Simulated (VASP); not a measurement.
# CsBr (Pm-3m) in VASP: a series of runs

The runs below take CsBr through elastic constants, with PBEsol.

All numbers are computed with VASP 6.6.1; they aren't measurements. Logs are shortened: lines on timing, memory, paths and dates and some standing lists are left out, and cuts for length are marked.

**1. The cell of the first run**

The structure is cubic, space group Pm-3m (No. 221). The conventional cell has a = 4.166 Å, b = 4.166 Å, c = 4.166 Å, α = 90.00°, β = 90.00°, γ = 90.00°. Cs (site symmetry m-3m) has 8 Br at 3.61 Å and 6 Cs at 4.17 Å within 4.7 Å. Within 4.7 Å of Br (site symmetry m-3m) lie 8 Cs at 3.61 Å and 6 Br at 4.17 Å.

**2. Elastic constants, PBEsol**

The input, INCAR:

```
SYSTEM = CsBr
  PREC = Accurate
  ENCUT = 500
  EDIFF = 1E-8
  ISMEAR = 0
  SIGMA = 0.01
  LREAL = .False.
  LASPH = .True.
  NELM = 120
  ALGO = Normal
  ISIF = 3
  LWAVE = .False.
  LCHARG = .False.
  GGA = PS
  NBANDS = 15
  IBRION = 6
  NFREE = 2
  POTIM = 0.015
  NSW = 1
  GGA_COMPAT = .False.
```

The input, KPOINTS:

```
regular mesh
0
Gamma
  6 6 6
  0 0 0
```

The input, POSCAR:

```
CsBr
1.0
    4.1656280334      0.0000000000      0.0000000000
    0.0000000000      4.1656280334      0.0000000000
    0.0000000000      0.0000000000      4.1656280334
Cs Br
1 1
Direct
    0.0000000000      0.0000000000      0.0000000000
    0.5000000000      0.5000000000      0.5000000000
```

Potentials or basis: VASP PAW PBE potentials, release 64 (Cs_sv, Br).

Launch:

```
$ cat potpaw_PBE.64/Cs_sv/POTCAR potpaw_PBE.64/Br/POTCAR > POTCAR
$ mpirun -np 1 vasp_std > vasp.out
```

OUTCAR:

```text
SYSTEM = CsBr
   PREC = Accurate
   ENCUT = 500
   EDIFF = 1E-8
   ISMEAR = 0
   LREAL = .False.
   LASPH = .True.
   NELM = 120
   ISIF = 3
   GGA = PS
   IBRION = 6
   NFREE = 2
   POTIM = 0.015
   NSW = 1

 ion  position               nearest neighbor table
   1  0.000  0.000  0.000-
   2  0.500  0.500  0.500-

  LATTYP: Found a simple cubic cell.
 ALAT       =     4.1656280334

  Lattice vectors:

 A1 = (   4.1656280334,   0.0000000000,   0.0000000000)
 A2 = (   0.0000000000,   4.1656280334,   0.0000000000)
 A3 = (   0.0000000000,   0.0000000000,   4.1656280334)

Analysis of symmetry for initial positions (statically):
=====================================================================
 Subroutine PRICEL returns:
 Original cell was already a primitive cell.

 Routine SETGRP: Setting up the symmetry group for a
 simple cubic supercell.

 Subroutine GETGRP returns: Found 48 space group operations
 (whereof 48 operations were pure point group operations)
 out of a pool of 48 trial point group operations.

The static configuration has the point symmetry O_h .

Analysis of symmetry for dynamics (positions and initial velocities):
=====================================================================
 Subroutine PRICEL returns:
 Original cell was already a primitive cell.

 Routine SETGRP: Setting up the symmetry group for a
 simple cubic supercell.

 Subroutine GETGRP returns: Found 48 space group operations
 (whereof 48 operations were pure point group operations)
 out of a pool of 48 trial point group operations.

The dynamic configuration has the point symmetry O_h .

 Subroutine INISYM returns: Found 48 space group operations
 (whereof 48 operations are pure point group operations),
 and found     1 'primitive' translations

----------------------------------------------------------------------------------------

                                     Primitive cell

  volume of cell :      72.2839

  direct lattice vectors                    reciprocal lattice vectors
     4.165628033  0.000000000  0.000000000     0.240059840  0.000000000  0.000000000
     0.000000000  4.165628033  0.000000000     0.000000000  0.240059840  0.000000000
     0.000000000  0.000000000  4.165628033     0.000000000  0.000000000  0.240059840

  length of vectors
     4.165628033  4.165628033  4.165628033     0.240059840  0.240059840  0.240059840

  position of ions in fractional coordinates (direct lattice)
     0.000000000  0.000000000  0.000000000
     0.500000000  0.500000000  0.500000000

  ion indices of the primitive-cell ions
   primitive index   ion index
                 1           1
                 2           2

----------------------------------------------------------------------------------------

 KPOINTS: regular mesh

Automatic generation of k-mesh.
 Grid dimensions read from file:
 generate k-points for:    6    6    6

 Generating k-lattice:

  Cartesian coordinates                     Fractional coordinates (reciprocal lattice)
     0.040009973  0.000000000  0.000000000     0.166666667  0.000000000  0.000000000
     0.000000000  0.040009973  0.000000000     0.000000000  0.166666667  0.000000000
     0.000000000  0.000000000  0.040009973     0.000000000  0.000000000  0.166666667

[... 99 lines left out ...]

  energy without entropy =       -6.33304964  energy(sigma->0) =       -6.33304964

------------------------ aborting loop because EDIFF is reached ----------------------------------------

  FORCE on cell =-STRESS in cart. coord.  units (eV):
  Direction    XX          YY          ZZ          XY          YZ          ZX
  --------------------------------------------------------------------------------------
  -------------------------------------------------------------------------------------
  Total        0.4870649      0.4870649      0.4870649     -0.0000000     -0.0000000      0.0000000
  in kB       10.7958281     10.7958281     10.7958281     -0.0000000     -0.0000000      0.0000000
  external PRESSURE =      10.7958281 kB  Pullay stress =       0.0000000 kB
[... 89 lines left out ...]
  FREE ENERGIE OF THE ION-ELECTRON SYSTEM (eV)
  ---------------------------------------------------
  free  energy   TOTEN  =        -6.3238096124 eV

  energy  without entropy=       -6.3238096124  energy(sigma->0) =       -6.32380961

[... ionic steps 4 to 14 ...]

--------------------------------------- Ionic step       15  -------------------------------------------

 number of electron      16.0000002 magnetization

------------------------ aborting loop because EDIFF is reached ----------------------------------------
[... 67 lines left out ...]
--------------------------------------- Ionic step       17  -------------------------------------------

 number of electron      15.9999999 magnetization

 Free energy of the ion-electron system (eV)
  ---------------------------------------------------
  ext. energy  EPLUGINS =         0.00000000
  ---------------------------------------------------
  free energy    TOTEN  =        -6.33290901 eV

  energy without entropy =       -6.33290901  energy(sigma->0) =       -6.33290901

 E-fermi :   0.1367     XC(G=0):  -8.6721

 val. band max:        0.0653941701   @ k =   0.0000   0.0000   0.0000
 cond. band min:       4.7132117241   @ k =   0.0000   0.0000   0.0000
 fundamental gap:      4.6478175539
 Fermi energy:         0.1366567386

 k-point     1 :       0.0000    0.0000    0.0000
  band No.  band energies     occupation
      1     -19.6139      2.00000
      2     -12.4589      2.00000
      3      -6.1492      2.00000
      4      -6.1492      2.00000
      5      -6.1491      2.00000
      6       0.0652      2.00000
      7       0.0654      2.00000
      8       0.0654      2.00000
      9       4.7132      0.00000
     10       4.7191      0.00000
     11       4.7198      0.00000
     12       9.4069      0.00000
     13       9.4074      0.00000
     14       9.4074      0.00000
[... 401 lines left out ...]
      2     -12.4675      2.00000
      3      -6.3619      2.00000
      4      -6.1782      2.00000
      5      -6.0784      2.00000
      6      -0.6257      2.00000
      7      -0.1508      2.00000
      8      -0.0480      2.00000
      9       5.3261      0.00000
     10       5.8531      0.00000
     11       5.8589      0.00000
     12       8.6445      0.00000
     13       8.9596      0.00000
     14       9.9917      0.00000
     15      11.3176      0.00000

 [... further k-points ...]
[... 5 lines left out ...]
  --------------------------------------------------------------------------------------
  -------------------------------------------------------------------------------------
  Total        0.4875140      0.4878168      0.4878168      0.0000000     -0.0000000      0.0000000
  in kB       10.8057827     10.8124930     10.8124930      0.0000000     -0.0000000      0.0000000
  external PRESSURE =      10.8102562 kB  Pullay stress =       0.0000000 kB
[... 17 lines left out ...]
  FREE ENERGIE OF THE ION-ELECTRON SYSTEM (eV)
  ---------------------------------------------------
  free  energy   TOTEN  =        -6.3329090051 eV

  energy  without entropy=       -6.3329090051  energy(sigma->0) =       -6.33290901

 INTERNAL STRAIN TENSORS FROM STRAINED CELLS
 ============================================

 INTERNAL STRAIN TENSOR FOR ION    1 for displacements in x,y,z  (eV/Angst):
          X           Y           Z          XY          YZ          ZX
  --------------------------------------------------------------------------------
  x     0.00000     0.00000     0.00000     0.00000     0.00000    -0.00000
  y     0.00000     0.00000     0.00000     0.00000     0.00000     0.00000
  z     0.00000     0.00000     0.00000     0.00000     0.00000     0.00000

 INTERNAL STRAIN TENSORS FROM DISPLACED ATOMS
 ============================================

 INTERNAL STRAIN TENSOR FOR ION    1 for displacements in x,y,z  (eV/Angst):
          X           Y           Z          XY          YZ          ZX
  --------------------------------------------------------------------------------
  x     0.00000     0.00000     0.00000     0.00000     0.00000     0.00000
  y     0.00000     0.00000     0.00000     0.00000     0.00000     0.00000
  z     0.00000     0.00000     0.00000     0.00000     0.00000     0.00000

 INTERNAL STRAIN TENSOR FOR ION    2 for displacements in x,y,z  (eV/Angst):
          X           Y           Z          XY          YZ          ZX
  --------------------------------------------------------------------------------
  x     0.00000     0.00000     0.00000     0.00000     0.00000     0.00000
  y     0.00000     0.00000     0.00000     0.00000     0.00000     0.00000
  z     0.00000     0.00000     0.00000     0.00000     0.00000     0.00000

 Eigenvectors and eigenvalues of the dynamical matrix
 ----------------------------------------------------

   1 f  =    2.449027 THz    15.387690 2PiTHz   81.690743 cm-1    10.128357 meV
             X         Y         Z           dx          dy          dz
      0.000000  0.000000  0.000000    -0.000000   -0.609551   -0.000000
      2.082814  2.082814  2.082814    -0.000000    0.792747    0.000000
[... 21 lines left out ...]
   6 f/i=    0.009947 THz     0.062499 2PiTHz    0.331799 cm-1     0.041138 meV
             X         Y         Z           dx          dy          dz
      0.000000  0.000000  0.000000    -0.792747    0.000000   -0.000000
      2.082814  2.082814  2.082814    -0.609551   -0.000000    0.000000

--------------------------------------------------------------------------------------------------------

 ELASTIC MODULI CONTR FROM IONIC RELAXATION (kBar)
 Direction    XX          YY          ZZ          XY          YZ          ZX
 --------------------------------------------------------------------------------
 XX           0.0000      0.0000      0.0000      0.0000      0.0000      0.0000
 YY           0.0000      0.0000      0.0000      0.0000      0.0000      0.0000
 ZZ           0.0000      0.0000      0.0000      0.0000      0.0000      0.0000
 XY           0.0000      0.0000      0.0000      0.0000      0.0000      0.0000
 YZ           0.0000      0.0000      0.0000      0.0000      0.0000      0.0000
 ZX           0.0000      0.0000      0.0000      0.0000      0.0000      0.0000
 --------------------------------------------------------------------------------

 TOTAL ELASTIC MODULI (kBar)
 Direction    XX          YY          ZZ          XY          YZ          ZX
 --------------------------------------------------------------------------------
 XX         361.9640    123.1986    123.1986      0.0000     -0.0000     -0.0000
 YY         123.1986    361.9640    123.1986     -0.0000      0.0000      0.0000
 ZZ         123.1986    123.1986    361.9640      0.0000     -0.0000     -0.0000
 XY           0.0000     -0.0000      0.0000    123.1774      0.0000      0.0000
 YZ          -0.0000      0.0000     -0.0000      0.0000    123.1774      0.0000
 ZX          -0.0000      0.0000     -0.0000      0.0000      0.0000    123.1774
 --------------------------------------------------------------------------------
```

Wall time 3.7 min (1 thread of Intel Xeon 6975P-C (Granite Rapids), shared host); peak memory 0.27 GiB.

What came out:

| Item | Value |
| --- | --- |
| Elastic constants C11, C12, C44 | 37, 13, 12 GPa |
| Voigt bulk modulus | 21 GPa |
| Highest phonon frequency at Γ, LO-TO splitting left out | 82 cm⁻¹ |

Phonon frequencies in cm⁻¹ (negative: imaginary):
```csv
q point,frequencies
"(0.000, 0.000, 0.000)",0 0 0 82 82 82
```

Elastic tensor in Voigt notation (GPa, in the Cartesian axes of the cell as first typed):
```
37 13 13  0  0  0
13 37 13  0  0  0
13 13 37  0  0  0
 0  0  0 12  0  0
 0  0  0  0 12  0
 0  0  0  0  0 12
```

Clamped-ion elastic tensor (GPa):
```
37 13 13  0  0  0
13 37 13  0  0  0
13 13 37  0  0  0
 0  0  0 12  0  0
 0  0  0  0 12  0
 0  0  0  0  0 12
```

On the elastic constants: the cell is under a pressure of 1.1 GPa, the mean of the first three numbers on OUTCAR's first "in kB" line. VASP's IBRION = 6 tables leave the pressure out of the nine constants of the upper-left block (C11, C12, …, C33). This is a convention, and it matters only for a stressed cell: the moduli and the test of stability need the slopes of stress against strain, which include it. So 1.1 GPa was added to those nine, and the others, such as C44, are unchanged. That makes C11 37 GPa in place of 36, and the Voigt bulk modulus 21 GPa in place of 20. The table in the OUTCAR excerpt is as VASP printed it.

Caveat: the cell is under stress, which shifts elastic constants; the PAW data sets were made with another functional, which shifts forces and pressure a little; spin-orbit coupling is left out, which moves the levels of the heavy elements.

**3. Elastic constants, PBEsol**

This run uses another cell than the first one, of 38.12 Å³/atom.

The input, INCAR:

```
PREC = Accurate
ENCUT = 500
EDIFF = 1E-8
ISMEAR = 0
SIGMA = 0.01
LREAL = False
LASPH = True
NELM = 120
ALGO = Normal
ISIF = 3
LWAVE = False
LCHARG = True
GGA = PS
IBRION = 6
NFREE = 2
POTIM = 0.015
NSW = 1
GGA_COMPAT = False
```

The input, KPOINTS:

```
regular mesh
0
Gamma
  6 6 6
```

The input, POSCAR:

```
CsBr
1.0
    4.2401757303      0.0000000000      0.0000000000
    0.0000000000      4.2401757303      0.0000000000
    0.0000000000      0.0000000000      4.2401757303
Cs Br
1 1
Direct
    0.0000000000      0.0000000000      0.0000000000
    0.5000000000      0.5000000000      0.5000000000
```

Potentials or basis: VASP PAW PBE potentials, release 64 (Cs_sv, Br).

Launch:

```
$ cat potpaw_PBE.64/Cs_sv/POTCAR potpaw_PBE.64/Br/POTCAR > POTCAR
$ mpirun -np 1 vasp_std > vasp.out
```

It took 2.8 min on 1 thread of Intel Xeon 6975P-C (Granite Rapids), shared host; peak memory 0.26 GiB.

It converged, with:

- Elastic constants C11, C12, C44: 32, 9, 9 GPa
- Voigt bulk modulus: 16 GPa
- Highest phonon frequency at Γ, LO-TO splitting left out: 70 cm⁻¹

Phonon frequencies in cm⁻¹ (negative: imaginary):
```tsv
q point	frequencies
(0.000, 0.000, 0.000)	0 0 0 70 70 70
```

Elastic tensor in Voigt notation (GPa, in the Cartesian axes of the cell as first typed):
```
32  9  9  0  0  0
 9 32  9  0  0  0
 9  9 32  0  0  0
 0  0  0  9  0  0
 0  0  0  0  9  0
 0  0  0  0  0  9
```

Clamped-ion elastic tensor (GPa):
```
32  9  9  0  0  0
 9 32  9  0  0  0
 9  9 32  0  0  0
 0  0  0  9  0  0
 0  0  0  0  9  0
 0  0  0  0  0  9
```

On the elastic constants: here the cell is under a pressure of 0.08 GPa, so 0.08 GPa was added to the nine constants of the upper-left block (C11, C12, …, C33).

Caveat: the PAW data sets were made with another functional, which shifts forces and pressure a little; spin-orbit coupling is left out, which moves the levels of the heavy elements.
